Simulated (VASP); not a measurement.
Hf: relaxation of cell and atoms with PBEsol

Crystal: Hf.

```
Hf
1.0
     0.00000    2.23527    2.23527
     2.23527    0.00000    2.23527
     2.23527    2.23527    0.00000
Hf
1
Direct
  0.00000 0.00000 0.00000
```

This isn't the form of Hf at room conditions, which is hcp.

```
Program                : VASP 6.6.1
Task                   : relaxation of cell and atoms
Functional             : PBEsol
Potentials or basis    : VASP PAW PBE potentials, release 64 (Hf_pv)
Cutoff                 : 500 eV
k mesh                 : 16 × 16 × 16
Occupations            : gaussian, width 0.1 eV
Spin                   : no spin polarisation
Dipole correction      : no
Further INCAR settings : ALGO = Normal; EDIFF = 1e-07; IBRION = 2; EDIFFG = -0.002; NSW = 100; ISIF = 3
```

```
Relaxed volume                        : 21.47 Å³/atom
Relaxed cell                          : a = 3.120 Å, b = 3.120 Å, c = 3.120 Å, α = 60.00°, β = 60.00°, γ = 60.00°
Space group after relaxing (to 0.1 Å) : Fm-3m (No. 225)
Energy gained by relaxing             : 11.2 meV/atom
Ionic steps                           : 6
Pressure after relaxing               : 0.0 GPa
Band gap on the k mesh                : zero (bands 5 and 6 overlap by 1.80 eV)
```

Step by step:
```tsv
step	energy change (eV)	largest force (eV/Å)	pressure (GPa)	volume (Å³)
1	0.0000	0.0000	-4.01	22.34
2	0.0024	0.0000	5.02	20.58
3	-0.0112	0.0000	-0.03	21.48
4	-0.0112	0.0000	0.05	21.46
5	-0.0112	0.0000	-0.04	21.48
6	-0.0112	0.0000	0.00	21.47
```

Final structure:
```cif
data_structure
_symmetry_space_group_name_H-M 'P 1'
_symmetry_Int_Tables_number 1
_cell_length_a 3.1198
_cell_length_b 3.1198
_cell_length_c 3.1198
_cell_angle_alpha 60.000
_cell_angle_beta 60.000
_cell_angle_gamma 60.000
_cell_volume 21.47
loop_
_atom_site_label
_atom_site_type_symbol
_atom_site_fract_x
_atom_site_fract_y
_atom_site_fract_z
_atom_site_occupancy
Hf1 Hf 0.00000 0.00000 0.00000 1
```

Levels at points of the mesh, in eV from the Fermi level:
```
           k point  band 2  band 3  band 4  band 5  band 6  band 7  band 8  band 9
(0.00, 0.00, 0.00)  -29.81  -29.81   -7.36    1.41    1.41    1.41    4.34    4.34
(0.50, 0.00, 0.00)  -29.94  -29.94   -3.77    0.75    1.16    1.16    6.59    6.59
(0.50, 0.50, 0.00)  -30.15  -30.15   -3.44   -2.28    2.77    6.60    7.27    7.27
```

It took 75 s on 1 thread of Intel Xeon 8481C (shared host), peak memory 0.17 GiB.

Caveat: the PAW data sets were made with another functional, which shifts forces and pressure a little; spin-orbit coupling is left out, which moves the levels of the heavy elements.
